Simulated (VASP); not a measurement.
# Zr3AlN3 (R-3m) in VASP: relaxation of cell and atoms with PBE

Aim: the relaxation of cell and atoms of Zr3AlN3 with PBE.

Program: VASP 6.6.1. These are calculated values, not measurements. Logs are shortened: lines on timing, memory, paths and dates and some standing lists are left out, and cuts for length are marked.

### 1 The cell of the first run

It takes space group R-3m (No. 166, trigonal). The conventional cell has a = 6.202 Å, b = 6.202 Å, c = 9.627 Å, α = 90.00°, β = 90.00°, γ = 120.00°. Within 3.2 Å of Zr (site symmetry 2/m) lie 4 N at 2.40 Å and 2 Al at 3.10 Å and 4 Zr at 3.10 Å. Within 3.2 Å of Al (site symmetry -3m) lie 6 N at 2.40 Å and 6 Zr at 3.10 Å. N (site symmetry 2/m) has 2 Al at 2.40 Å and 4 Zr at 2.40 Å and 4 N at 3.10 Å within 3.2 Å.

The cell was generated, and may not be a known phase.

### 2 Relaxation of cell and atoms, PBE

Input file INCAR:

```
SYSTEM = Zr3AlN3
PREC = Accurate ; ENCUT = 600
EDIFF = 1E-7 ; ISMEAR = 0
SIGMA = 0.15 ; LREAL = .FALSE.
LASPH = .TRUE. ; NELM = 120
ALGO = Normal ; ISIF = 3
LWAVE = .FALSE. ; LCHARG = .FALSE.
GGA = PE ; IBRION = 2
NSW = 36 ; EDIFFG = -0.08
GGA_COMPAT = .FALSE. ; NELMIN = 4
```

Input file KPOINTS:

```
Automatic mesh
0
G
  3 3 3
  0 0 0
```

Input file POSCAR:

```
Zr3AlN3
1.0
    3.1009628500      1.7903417400      3.2089734700
   -3.1009628500      1.7903417400      3.2089734700
    0.0000000000     -3.5806834700      3.2089734700
Zr Al N
3 1 3
Direct
    0.0000000000      0.0000000000      0.5000000000
    0.5000000000      0.0000000000      0.0000000000
    0.0000000000      0.5000000000      0.0000000000
    0.5000000000      0.5000000000      0.5000000000
    0.5000000000      0.5000000000      0.0000000000
    0.0000000000      0.5000000000      0.5000000000
    0.5000000000      0.0000000000      0.5000000000
```

Potentials or basis: VASP PAW PBE potentials, release 64 (Zr_sv, Al, N).

The run is started by

```sh
cat potpaw_PBE.64/Zr_sv/POTCAR potpaw_PBE.64/Al/POTCAR potpaw_PBE.64/N/POTCAR > POTCAR
mpirun -np 1 vasp_std > vasp.out
```

OUTCAR:

```text
SYSTEM = Zr3AlN3
   PREC = Accurate
   ENCUT = 600
   EDIFF = 1E-7
   ISMEAR = 0
   LREAL = .FALSE.
   LASPH = .TRUE.
   NELM = 120
   ISIF = 3
   GGA = PE
   IBRION = 2
   NSW = 36
   EDIFFG = -0.08
   NELMIN = 4

 ion  position               nearest neighbor table
   1  0.000  0.000  0.500-   6 2.40   7 2.40   6 2.40   7 2.40   4 3.10   4 3.10   3 3.10   2 3.10
                             3 3.10   2 3.10   3 3.67   2 3.67   3 3.67   2 3.67
   2  0.500  0.000  0.000-   7 2.40   7 2.40   5 2.40   5 2.40   3 3.10   3 3.10   4 3.10   1 3.10
                             1 3.10   4 3.10   1 3.67   1 3.67   3 3.67   3 3.67
   3  0.000  0.500  0.000-   6 2.40   6 2.40   5 2.40   5 2.40   2 3.10   2 3.10   4 3.10   1 3.10
                             4 3.10   1 3.10   1 3.67   1 3.67   2 3.67   2 3.67
   4  0.500  0.500  0.500-   5 2.40   5 2.40   7 2.40   6 2.40   7 2.40   6 2.40   1 3.10   1 3.10
                             2 3.10   3 3.10   3 3.10   2 3.10
   5  0.500  0.500  0.000-   4 2.40   4 2.40   2 2.40   3 2.40   2 2.40   3 2.40
   6  0.000  0.500  0.500-   3 2.40   3 2.40   4 2.40   1 2.40   1 2.40   4 2.40
   7  0.500  0.000  0.500-   2 2.40   2 2.40   4 2.40   1 2.40   4 2.40   1 2.40

  LATTYP: Found a trigonal (rhomboedric) cell.
 ALAT       =     4.8082018338
 COS(alpha) =     0.1681256320

  Lattice vectors:

 A1 = (   3.1009628500,   1.7903417400,   3.2089734700)
 A2 = (  -3.1009628500,   1.7903417400,   3.2089734700)
 A3 = (   0.0000000000,  -3.5806834700,   3.2089734700)

Analysis of symmetry for initial positions (statically):
=====================================================================
 Subroutine PRICEL returns:
 Original cell was already a primitive cell.

 Routine SETGRP: Setting up the symmetry group for a
 trigonal (rhombohedral) supercell.

 Subroutine GETGRP returns: Found 12 space group operations
 (whereof 12 operations were pure point group operations)
 out of a pool of 12 trial point group operations.

The static configuration has the point symmetry D_3d.

Analysis of symmetry for dynamics (positions and initial velocities):
=====================================================================
 Subroutine PRICEL returns:
 Original cell was already a primitive cell.

 Routine SETGRP: Setting up the symmetry group for a
 trigonal (rhombohedral) supercell.

 Subroutine GETGRP returns: Found 12 space group operations
 (whereof 12 operations were pure point group operations)
 out of a pool of 12 trial point group operations.

The dynamic configuration has the point symmetry D_3d.

 Subroutine INISYM returns: Found 12 space group operations
 (whereof 12 operations are pure point group operations),
 and found     1 'primitive' translations

----------------------------------------------------------------------------------------

                                     Primitive cell

  volume of cell :     106.8932

  direct lattice vectors                    reciprocal lattice vectors
     3.100962850  1.790341740  3.208973470     0.161240242  0.093092097  0.103875378
    -3.100962850  1.790341740  3.208973470    -0.161240242  0.093092097  0.103875378
     0.000000000 -3.580683470  3.208973470     0.000000000 -0.186184194  0.103875379

  length of vectors
     4.808201834  4.808201834  4.808201831     0.213200958  0.213200958  0.213200958

  position of ions in fractional coordinates (direct lattice)
     1.000000000  1.000000000  0.500000000
     0.500000000  0.000000000  1.000000000
     0.000000000  0.500000000  1.000000000
     0.500000000  0.500000000  0.500000000
     0.500000000  0.500000000  1.000000000
     0.000000000  0.500000000  0.500000000
     0.500000000  0.000000000  0.500000000

  ion indices of the primitive-cell ions
   primitive index   ion index
                 1           1
                 2           2
                 3           3
                 4           4
                 5           5
                 6           6
                 7           7

----------------------------------------------------------------------------------------

 KPOINTS: Automatic mesh

Automatic generation of k-mesh.
 Grid dimensions read from file:
 generate k-points for:    3    3    3

 Generating k-lattice:

  Cartesian coordinates                     Fractional coordinates (reciprocal lattice)
     0.053746747  0.031030699  0.034625126     0.333333333  0.000000000 -0.000000000
    -0.053746747  0.031030699  0.034625126     0.000000000  0.333333333 -0.000000000
     0.000000000 -0.062061398  0.034625126    -0.000000000 -0.000000000  0.333333333

  Length of vectors
     0.071066986  0.071066986  0.071066986

  Shift w.r.t. Gamma in fractional coordinates (k-lattice)
     0.000000000  0.000000000  0.000000000

 Subroutine IBZKPT returns following result:
 ===========================================

 Found      6 irreducible k-points:

 Following reciprocal coordinates:
            Coordinates               Weight
  0.000000  0.000000  0.000000      1.000000
  0.333333  0.000000 -0.000000      6.000000
  0.333333  0.333333 -0.000000      6.000000
 -0.333333  0.333333  0.000000      6.000000
  0.333333  0.333333  0.333333      2.000000
 -0.333333  0.333333  0.333333      6.000000
   k-points           NKPTS =      6   k-points in BZ     NKDIM =      6   number of bands    NBANDS=     32
   number of dos      NEDOS =    301   number of ions     NIONS =      7
   total plane-waves  NPLWV =  64000
   dimension x,y,z NGX =    40 NGY =   40 NGZ =   40
   dimension x,y,z NGXF=    80 NGYF=   80 NGZF=   80
   ions per type =               3   1   3
   NGX,Y,Z   is equivalent  to a cutoff of  13.83, 13.83, 13.83 a.u.
   NGXF,Y,Z  is equivalent  to a cutoff of  27.66, 27.66, 27.66 a.u.
 SYSTEM =  Zr3AlN3
   PREC   = accura    normal or accurate (medium, high low for compatibility)
   ISTART =      0    job   : 0-new  1-cont  2-samecut
   ICHARG =      2    charge: 1-file 2-atom 10-const
   ISPIN  =      1    spin polarized calculation?
   LNONCOLLINEAR =      F non collinear calculations
   LSORBIT =      F    spin-orbit coupling
   LASPH  =      T    aspherical Exc in radial PAW
   ENCUT  =  600.0 eV  44.10 Ry    6.64 a.u.   9.60  9.60  9.60*2*pi/ulx,y,z
   NELM   =    120;   NELMIN=  4; NELMDL= -5     # of ELM steps
   EDIFF  = 0.1E-06   stopping-criterion for ELM
   LREAL  =      F    real-space projection
   EDIFFG = -.8E-01   stopping-criterion for IOM
   NSW    =     36    number of steps for IOM
   IBRION =      2    ionic relax: 0-MD 1-quasi-New 2-CG
   NFREE  =      1    steps in history (QN), initial steepest desc. (CG)
   ISIF   =      3    stress and relaxation
   ISYM   =      2    0-nonsym 1-usesym 2-fastsym
   POTIM  = 0.5000    time-step for ionic-motion
   TEBEG  =    0.0;   TEEND  =   0.0 temperature during run
   PSTRESS=    0.0 pullay stress
   NELECT =      54.0000    total number of electrons
   NUPDOWN=      -1.0000    fix difference up-down
   EMIN   =  10.00;   EMAX   =-10.00  energy-range for DOS
   EFERMI =   0.00;   METHOD = LEGACY
   ISMEAR =     0;   SIGMA  =   0.15  broadening in eV -4-tet -1-fermi 0-gaus
   EFERMI_NEDOS =   21; number of points for ismear=-14 and -15
   IALGO  =     38    algorithm
   IMIX   =      4    mixing-type and parameters
     AMIX     =   0.40;   BMIX     =  1.00
     AMIX_MAG =   1.60;   BMIX_MAG =  1.00
  volume/ion in A,a.u.               =      15.27       103.05
  Fermi-wavevector in a.u.,A,eV,Ry     =   1.303835  2.463892 23.129726  1.699987
  Thomas-Fermi vector in A             =   2.434811
   LORBIT       =      0    0 simple, 1 ext, 2 COOP (PROOUT), +10 PAW based schemes
   GGA     = PE    functional components
   LHFCALC =     F    Hartree Fock is set to
   AEXX    =    0.0000 exact exchange contribution
   IVDW    =     0    specifies the selected vdW correction
   LEPSILON=     F    determine dielectric tensor
   LRPA    =     F    only Hartree local field effects (RPA)
 conjugate gradient relaxation of ions
 non-spin polarized calculation
 Gauss-broadening in eV      SIGMA  =   0.15
  energy-cutoff  :      600.00
  volume of cell :      106.89
 maximum number of plane-waves:      3589
 NGX is ok and might be reduce to    40

--------------------------------------- Ionic step        1  -------------------------------------------

 number of electron      54.0000003 magnetization

 Free energy of the ion-electron system (eV)
  ---------------------------------------------------
  ext. energy  EPLUGINS =         0.00000000
  ---------------------------------------------------
  free energy    TOTEN  =       -58.82628148 eV

  energy without entropy =      -58.75484547  energy(sigma->0) =      -58.79056348

 E-fermi :   8.1968     XC(G=0): -11.1695

 val. band max:        8.0840459435   @ k =   0.3333   0.3333  -0.0000
 cond. band min:       8.2071075720   @ k =  -0.3333   0.3333   0.3333
 fundamental gap:      0.1230616286
 Fermi energy:         8.1967984558

 k-point     1 :       0.0000    0.0000    0.0000
  band No.  band energies     occupation
      1     -40.8689      2.00000
      2     -40.7533      2.00000
      3     -40.7533      2.00000
      4     -19.2821      2.00000
      5     -19.1405      2.00000
      6     -19.1405      2.00000
[... 319 lines left out ...]
  energy  without entropy=      -61.0665109737  energy(sigma->0) =      -61.09653478

--------------------------------------- Ionic step        4  -------------------------------------------

 number of electron      53.9999995 magnetization

 Free energy of the ion-electron system (eV)
  ---------------------------------------------------
  ext. energy  EPLUGINS =         0.00000000
  ---------------------------------------------------
  free energy    TOTEN  =       -61.68254968 eV

  energy without entropy =      -61.61331086  energy(sigma->0) =      -61.64793027

 E-fermi :  10.5227     XC(G=0): -11.8736

 val. band max:       10.4794037164   @ k =  -0.3333   0.3333   0.3333
 cond. band min:      10.6389748243   @ k =   0.3333   0.3333  -0.0000
 fundamental gap:      0.1595711079
 Fermi energy:        10.5226931061

 k-point     1 :       0.0000    0.0000    0.0000
  band No.  band energies     occupation
      1     -38.3509      2.00000
      2     -38.1920      2.00000
      3     -38.1920      2.00000
      4     -16.7943      2.00000
      5     -16.7893      2.00000
      6     -16.7893      2.00000
[... 233 lines left out ...]
  FREE ENERGIE OF THE ION-ELECTRON SYSTEM (eV)
  ---------------------------------------------------
  free  energy   TOTEN  =       -61.6825496753 eV

  energy  without entropy=      -61.6133108635  energy(sigma->0) =      -61.64793027

 reached required accuracy - stopping structural energy minimisation
```

Wall time 2.2 min (1 thread of Intel Xeon (Emerald Rapids), shared host); peak memory 0.26 GiB.

What came out:

```yaml
Free_energy: -61.6825 eV
Relaxed_volume: 13.15 Å³/atom
Relaxed_cell: a = 4.515 Å, b = 4.515 Å, c = 4.515 Å, α = 89.66°, β = 89.66°, γ = 89.66°
Space_group_after_relaxing_to_0.1_Å: Pm-3m (No. 221)
Energy_gained_by_relaxing: 408.0 meV/atom
Ionic_steps: 4
Pressure_after_relaxing: 0.0 GPa
Band_gap_on_the_k_mesh: zero (bands 27 and 28 overlap by 2.30 eV)
```

The path:
```csv
step,energy change (eV),largest force (eV/Å),pressure (GPa),volume (Å³)
1,0.0000,0.0000,-18.85,106.89
2,-1.6921,0.0000,32.82,80.57
3,-2.3003,0.0000,8.64,88.23
4,-2.8563,0.0000,0.01,92.05
```

Final structure:
```yaml
crystal:
  lattice:
    - [3.18328, 1.83787, 2.62244]
    - [-3.18328, 1.83787, 2.62244]
    - [0.00000, -3.67573, 2.62244]
  atoms:
    - { symbol: Zr, position: [0.00000, 0.00000, 0.50000] }
    - { symbol: Zr, position: [0.50000, 0.00000, 0.00000] }
    - { symbol: Zr, position: [0.00000, 0.50000, 0.00000] }
    - { symbol: Al, position: [0.50000, 0.50000, 0.50000] }
    - { symbol: N, position: [0.50000, 0.50000, 0.00000] }
    - { symbol: N, position: [0.00000, 0.50000, 0.50000] }
    - { symbol: N, position: [0.50000, 0.00000, 0.50000] }
```

Levels at points of the mesh, in eV from the Fermi level:
| k point | band 25 | band 26 | band 27 | band 28 | band 29 | band 30 | band 31 | band 32 |
| --- | --- | --- | --- | --- | --- | --- | --- | --- |
| (0.00, 0.00, 0.00) | -2.55 | -2.15 | -2.14 | -2.14 | -0.94 | 1.26 | 1.38 | 1.38 |

Caveat: the k points lie up to 0.46 Å⁻¹ apart in the final cell, too coarse for converged energies and pressures of a metal.

The gap in the log of VASP goes by the Fermi energy; the results here count the filled bands.